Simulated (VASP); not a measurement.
# Bi4I3BrO4 (P4mm) in VASP: single point with PBEsol

Aim: the single point of Bi4I3BrO4 with PBEsol.

Everything below comes from runs of VASP 6.6.1. Logs are shortened: lines on timing, memory, paths and dates and some standing lists are left out, and cuts for length are marked.

## 1. The cell of the first run

It takes space group P4mm (No. 99, tetragonal). The conventional cell has a = 5.601 Å, b = 5.601 Å, c = 8.957 Å, α = 90.00°, β = 90.00°, γ = 90.00°. Within 3.2 Å of Bi (site symmetry 2mm) lie 4 O at 2.33 Å and 2 Br at 3.20 Å. Within 3.1 Å of Bi (site symmetry 4mm) lie 4 O at 2.33 Å. Bi (site symmetry 4mm) has 4 O at 2.33 Å within 3.1 Å. Within 4.4 Å of I (site symmetry 2mm) lie 5 Bi at 3.33 to 4.27 Å and 4 O at 3.63 Å and 6 I at 3.96 to 4.01 Å and 2 Br at 4.21 Å. I (site symmetry 4mm) has 5 Bi at 3.33 to 4.28 Å and 4 O at 3.63 Å and 4 Br at 3.97 Å and 4 I at 4.01 Å within 4.4 Å. Br (site symmetry 4mm) has 5 Bi at 3.20 to 3.99 Å and 4 O at 3.40 Å and 8 I at 3.97 to 4.21 Å within 4.3 Å. Within 3.1 Å of O (site symmetry m) lie 4 Bi at 2.33 Å and 4 O at 2.80 Å.

## 2. Single point, PBEsol

Input file INCAR:

```
SYSTEM = Bi4I3BrO4
ALGO = Normal
EDIFF = 1E-6
ENCUT = 520
GGA = PS
ISIF = 2
ISMEAR = 0
LASPH = .TRUE.
LCHARG = .TRUE.
LELF = .TRUE.
LREAL = .FALSE.
LVHAR = .TRUE.
LWAVE = .FALSE.
NBANDS = 68
NELM = 80
PREC = Accurate
SIGMA = 0.1
```

Input file KPOINTS:

```
k-points
0
G
  4 4 4
  0 0 0
```

Input file POSCAR:

```
Bi4I3BrO4
1.0
    3.9605879862     -3.9605879862      0.0000000000
    3.9605879862      3.9605879862      0.0000000000
    0.0000000000      0.0000000000      8.9574781510
Bi I Br O
4 3 1 4
Direct
    0.7500000000      0.2500000000      0.1399309795
    0.2500000000      0.7500000000      0.1399309795
    0.2500000000      0.2500000000      0.8642526760
    0.7500000000      0.7500000000      0.8659977722
    0.7500000000      0.2500000000      0.6627785400
    0.2500000000      0.7500000000      0.6627785400
    0.2500000000      0.2500000000      0.3419855195
    0.7500000000      0.7500000000      0.3116393948
    0.0002940749      0.0002940749      0.0026763996
    0.4997059251      0.4997059251      0.0026763996
    0.0002940749      0.4997059251      0.0026763996
    0.4997059251      0.0002940749      0.0026763996
```

Potentials or basis: VASP PAW PBE potentials, release 64 (Bi_d, I, Br, O).

Command:

```console
cat potpaw_PBE.64/Bi_d/POTCAR potpaw_PBE.64/I/POTCAR potpaw_PBE.64/Br/POTCAR potpaw_PBE.64/O/POTCAR > POTCAR
mpirun -np 1 vasp_std > vasp.out
```

OUTCAR:

```text
SYSTEM = Bi4I3BrO4
   EDIFF = 1E-6
   ENCUT = 520
   GGA = PS
   ISIF = 2
   ISMEAR = 0
   LASPH = .TRUE.
   LREAL = .FALSE.
   NELM = 80
   PREC = Accurate

 ion  position               nearest neighbor table
   1  0.750  0.250  0.140-   9 2.33  10 2.33  11 2.33  12 2.33   8 3.20   8 3.20   7 3.33   7 3.33
                             4 3.72   4 3.72   3 3.73   3 3.73
   2  0.250  0.750  0.140-   9 2.33  10 2.33  11 2.33  12 2.33   8 3.20   8 3.20   7 3.33   7 3.33
                             4 3.72   4 3.72   3 3.73   3 3.73
   3  0.250  0.250  0.864-   9 2.33  10 2.33  11 2.33  12 2.33   5 3.33   6 3.33   6 3.33   5 3.33
                             2 3.73   1 3.73   1 3.73   2 3.73
   4  0.750  0.750  0.866-   9 2.33  10 2.33  11 2.33  12 2.33   5 3.34   6 3.34   5 3.34   6 3.34
                             1 3.72   1 3.72   2 3.72   2 3.72
   5  0.750  0.250  0.663-   3 3.33   3 3.33   4 3.34   4 3.34
   6  0.250  0.750  0.663-   3 3.33   3 3.33   4 3.34   4 3.34
   7  0.250  0.250  0.342-   1 3.33   2 3.33   2 3.33   1 3.33
   8  0.750  0.750  0.312-   1 3.20   2 3.20   1 3.20   2 3.20
   9  0.000  0.000  0.003-   4 2.33   2 2.33   1 2.33   3 2.33
  10  0.500  0.500  0.003-   4 2.33   2 2.33   1 2.33   3 2.33
  11  0.000  0.500  0.003-   4 2.33   2 2.33   1 2.33   3 2.33
  12  0.500  0.000  0.003-   4 2.33   2 2.33   1 2.33   3 2.33

  LATTYP: Found a simple tetragonal cell.
 ALAT       =     5.6011172451
 C/A-ratio  =     1.5992306104

  Lattice vectors:

 A1 = (   3.9605879862,  -3.9605879862,   0.0000000000)
 A2 = (   3.9605879862,   3.9605879862,   0.0000000000)
 A3 = (   0.0000000000,   0.0000000000,   8.9574781510)

Analysis of symmetry for initial positions (statically):
=====================================================================
 Subroutine PRICEL returns:
 Original cell was already a primitive cell.

 Routine SETGRP: Setting up the symmetry group for a
 simple tetragonal supercell.

 Subroutine GETGRP returns: Found  8 space group operations
 (whereof  2 operations were pure point group operations)
 out of a pool of 16 trial point group operations.

The static configuration has the point symmetry C_1h.
 The point group associated with its full space group is C_4v.

Analysis of symmetry for dynamics (positions and initial velocities):
[... 134 lines left out ...]
   TEBEG  =    0.0;   TEEND  =   0.0 temperature during run
   PSTRESS=    0.0 pullay stress
   NELECT =     112.0000    total number of electrons
   NUPDOWN=      -1.0000    fix difference up-down
   EMIN   =  10.00;   EMAX   =-10.00  energy-range for DOS
   EFERMI =   0.00;   METHOD = LEGACY
   ISMEAR =     0;   SIGMA  =   0.10  broadening in eV -4-tet -1-fermi 0-gaus
   EFERMI_NEDOS =   21; number of points for ismear=-14 and -15
   IALGO  =     38    algorithm
   IMIX   =      4    mixing-type and parameters
     AMIX     =   0.40;   BMIX     =  1.00
     AMIX_MAG =   1.60;   BMIX_MAG =  1.00
  volume/ion in A,a.u.               =      23.42       158.03
  Fermi-wavevector in a.u.,A,eV,Ry     =   1.204765  2.276676 19.748307  1.451460
  Thomas-Fermi vector in A             =   2.340481
   LORBIT       =      0    0 simple, 1 ext, 2 COOP (PROOUT), +10 PAW based schemes
   GGA     = PS    functional components
   LHFCALC =     F    Hartree Fock is set to
   AEXX    =    0.0000 exact exchange contribution
   IVDW    =     0    specifies the selected vdW correction
   LEPSILON=     F    determine dielectric tensor
   LRPA    =     F    only Hartree local field effects (RPA)
 non-spin polarized calculation
 Gauss-broadening in eV      SIGMA  =   0.10
  energy-cutoff  :      520.00
  volume of cell :      281.02
 maximum number of plane-waves:      7618
 NGX is ok and might be reduce to    42
   NGX = 21   NGY = 21   NGZ = 33

 number of electron     112.0000015 magnetization

 Free energy of the ion-electron system (eV)
  ---------------------------------------------------
  ext. energy  EPLUGINS =         0.00000000
  ---------------------------------------------------
  free energy    TOTEN  =       -57.78971567 eV

  energy without entropy =      -57.78971567  energy(sigma->0) =      -57.78971567

 E-fermi :   5.3695     XC(G=0):  -9.9354

 val. band max:        4.9387873529   @ k =   0.5000   0.5000   0.0000
 cond. band min:       6.4856154885   @ k =   0.0000   0.0000   0.5000
 fundamental gap:      1.5468281356
 Fermi energy:         5.3694832567

 k-point     1 :       0.0000    0.0000    0.0000
  band No.  band energies     occupation
      1     -17.6549      2.00000
      2     -17.6466      2.00000
      3     -17.6466      2.00000
      4     -17.4817      2.00000
      5     -17.4813      2.00000
      6     -17.4813      2.00000
[... 1267 lines left out ...]
     67       9.6310      0.00000
     68       9.6340      0.00000

------------------------ aborting loop because EDIFF is reached ----------------------------------------

  FORCE on cell =-STRESS in cart. coord.  units (eV):
  Direction    XX          YY          ZZ          XY          YZ          ZX
  --------------------------------------------------------------------------------------
  -------------------------------------------------------------------------------------
  Total        0.3282999      0.3282999      0.9770380      0.0000000      0.0000000     -0.0000000
  in kB        1.8717429      1.8717429      5.5704075      0.0000000      0.0000000     -0.0000000
  external PRESSURE =       3.1046311 kB  Pullay stress =       0.0000000 kB

 VOLUME and BASIS-vectors are now :
 -----------------------------------------------------------------------------
  energy-cutoff  :      520.00
  volume of cell :      281.02
      direct lattice vectors                 reciprocal lattice vectors
     3.960587986 -3.960587986  0.000000000     0.126243881 -0.126243881  0.000000000
     3.960587986  3.960587986  0.000000000     0.126243881  0.126243881  0.000000000
     0.000000000  0.000000000  8.957478151     0.000000000  0.000000000  0.111638564

 POSITION                                       TOTAL-FORCE (eV/Angst)
 -----------------------------------------------------------------------------------
      3.96059     -1.98029      1.25343         0.000000     -0.000000      0.039048
      3.96059      1.98029      1.25343         0.000000     -0.000000      0.039048
      1.98029      0.00000      7.74152         0.000000     -0.000000     -0.039172
      5.94088      0.00000      7.75716         0.000000     -0.000000     -0.047486
      3.96059     -1.98029      5.93682         0.000000     -0.000000     -0.003399
      3.96059      1.98029      5.93682         0.000000     -0.000000     -0.003399
      1.98029      0.00000      3.06333         0.000000     -0.000000      0.003544
      5.94088      0.00000      2.79150         0.000000     -0.000000      0.004775
      0.00233      0.00000      0.02397         0.004444     -0.000000      0.001760
      3.95826      0.00000      0.02397        -0.004444     -0.000000      0.001760
      1.98029      1.97796      0.02397         0.000000     -0.004444      0.001760
      1.98029     -1.97796      0.02397         0.000000      0.004444      0.001760
 -----------------------------------------------------------------------------------
    total drift:                                0.000000     -0.000000      0.000386

  FREE ENERGIE OF THE ION-ELECTRON SYSTEM (eV)
  ---------------------------------------------------
  free  energy   TOTEN  =       -57.7897156657 eV

  energy  without entropy=      -57.7897156656  energy(sigma->0) =      -57.78971567
```

OSZICAR:

```text
N       E                     dE             d eps       ncg     rms          rms(c)
DAV:   1     0.132024237370E+04    0.13202E+04   -0.52280E+04  2448   0.176E+03
DAV:   2     0.164452036151E+03   -0.11558E+04   -0.11171E+04  2560   0.469E+02
DAV:   3    -0.488756773675E+02   -0.21333E+03   -0.20250E+03  2920   0.211E+02
DAV:   4    -0.645834780395E+02   -0.15708E+02   -0.15394E+02  2824   0.567E+01
DAV:   5    -0.653298976678E+02   -0.74642E+00   -0.74179E+00  3104   0.126E+01    0.166E+01
DAV:   6    -0.579861717285E+02    0.73437E+01   -0.28245E+01  3592   0.420E+01    0.787E+00
DAV:   7    -0.578367069041E+02    0.14946E+00   -0.59856E+00  2628   0.104E+01    0.484E+00
DAV:   8    -0.578200030025E+02    0.16704E-01   -0.12937E+00  3004   0.429E+00    0.211E+00
DAV:   9    -0.577882898333E+02    0.31713E-01   -0.65747E-02  3124   0.204E+00    0.591E-01
DAV:  10    -0.577895071951E+02   -0.12174E-02   -0.22865E-02  2976   0.935E-01    0.171E-01
DAV:  11    -0.577898313781E+02   -0.32418E-03   -0.28434E-03  3348   0.234E-01    0.131E-01
DAV:  12    -0.577897247444E+02    0.10663E-03   -0.11893E-03  3240   0.157E-01    0.350E-02
DAV:  13    -0.577897161792E+02    0.85652E-05   -0.11174E-04  2740   0.597E-02    0.225E-02
DAV:  14    -0.577897167334E+02   -0.55427E-06   -0.11419E-05  2468   0.130E-02    0.991E-03
DAV:  15    -0.577897156545E+02    0.10789E-05   -0.11402E-06  1752   0.904E-03    0.257E-03
DAV:  16    -0.577897156657E+02   -0.11147E-07   -0.12530E-06  1380   0.467E-03
   1 F= -.57789716E+02 E0= -.57789716E+02  d E =-.273638E-10
```

stdout:

```text
POSCAR found type information on POSCAR BiI BrO
 POSCAR found :  4 types and      12 ions
 scaLAPACK will be used
 -----------------------------------------------------------------------------
|                                                                             |
|                                                                             |
|     You enforced a specific xc type in the INCAR file but a different       |
|     I HOPE YOU KNOW WHAT YOU ARE DOING!                                     |
|                                                                             |
 -----------------------------------------------------------------------------

 LDA part: xc-table for (Slater+PW92), standard interpolation
 POSCAR, INCAR and KPOINTS ok, starting setup
 FFT: planning ... GRIDC
 FFT: planning ... GRID_SOFT
 FFT: planning ... GRID
 WAVECAR not read
 entering main loop
```

Run time: 4.8 min. Hardware: 1 thread of Intel Xeon Platinum 8488C (Sapphire Rapids), shared host; peak memory 0.52 GiB.

Results:

```
Free energy            : -57.7897 eV
Pressure               : 0.3 GPa
Largest force          : 0.047 eV/Å
Band gap on the k mesh : 1.55 eV (least direct gap 1.89 eV)
```

Forces in eV/Å, atoms in the order of the input:
```
Bi   0.000  0.000  0.039
Bi   0.000  0.000  0.039
Bi   0.000  0.000 -0.039
Bi   0.000  0.000 -0.047
I    0.000  0.000 -0.003
I    0.000  0.000 -0.003
I    0.000  0.000  0.004
Br   0.000  0.000  0.005
O    0.004  0.000  0.002
O   -0.004  0.000  0.002
O    0.000 -0.004  0.002
O    0.000  0.004  0.002
```

Levels at points of the mesh, in eV from the valence-band top:
| k point | band 53 | band 54 | band 55 | band 56 | band 57 | band 58 | band 59 | band 60 |
| --- | --- | --- | --- | --- | --- | --- | --- | --- |
| (0.00, 0.00, 0.00) | -0.86 | -0.83 | -0.60 | -0.60 | 1.60 | 2.43 | 2.43 | 2.67 |
| (0.50, 0.00, 0.00) | -0.63 | -0.58 | -0.42 | -0.37 | 2.64 | 2.64 | 3.68 | 3.77 |
| (0.50, 0.50, 0.00) | -0.32 | -0.32 | -0.03 | 0.00 | 3.55 | 4.01 | 4.01 | 4.07 |
| (0.00, 0.00, 0.50) | -1.04 | -0.40 | -0.40 | -0.35 | 1.55 | 2.08 | 3.11 | 3.11 |
| (0.50, 0.00, 0.50) | -0.90 | -0.54 | -0.43 | -0.38 | 2.50 | 2.59 | 3.62 | 3.66 |
| (0.50, 0.50, 0.50) | -0.33 | -0.33 | -0.04 | 0.00 | 3.44 | 3.86 | 3.86 | 3.91 |

Caveat: the PAW data sets were made with another functional, which shifts forces and pressure a little; spin-orbit coupling is left out, which moves the levels of the heavy elements; this functional lacks dispersion, which binds layers or chains, so the pressure and a relaxed spacing across them are unreliable. A k mesh can miss the band edges.
